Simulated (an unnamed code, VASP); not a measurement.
**InGa in VASP and in the unnamed code**

```
In Ga
1.0
     0.00000    3.11627    3.11627
     3.11627    0.00000    3.11627
     3.11627    3.11627    0.00000
In Ga
1 1
Direct
  0.00000 0.00000 0.00000
  0.25000 0.25000 0.25000
```

Alike in both runs: functional r2SCAN; k mesh 5 × 5 × 5; no spin polarisation.

The unnamed code relaxed the structure, and its values are those at the end. VASP's run is a single point on that final structure, the one shown.

```csv
,VASP,unnamed code
version,VASP 6.6.1,unnamed code
potentials or method,"VASP PAW PBE potentials, release 64 (In_d, Ga_d), cutoff 550 eV",PAW plane waves
occupations,"fermi-dirac, width 0.1 eV",fermi-dirac
valence electrons in the cell,26,26
```

```tsv
	VASP	unnamed code	unnamed code less VASP
gap on the k mesh at the Fermi level (eV)	none	none	-
pressure (GPa)	0.0	0.0	-0.03
```

VASP's potentials were made for PBE, not for r2SCAN. A gap of «none» marks a metal or a gap that the smearing closes.

Cost of the runs:

- unnamed code: 34 s of wall time on 1 thread of an Arm Neoverse V1, started by `dft run input.yaml --threads 1 --pin off --max-ram 2560MiB --backend cpu --events-out ev --progress --plain --runs-dir out`.

Each time is that of a single run on a host shared with other jobs, which can slow it. The unnamed code's time covers its whole relaxation, of 6 steps. The unnamed code was a development build. These times show the scale of the cost.
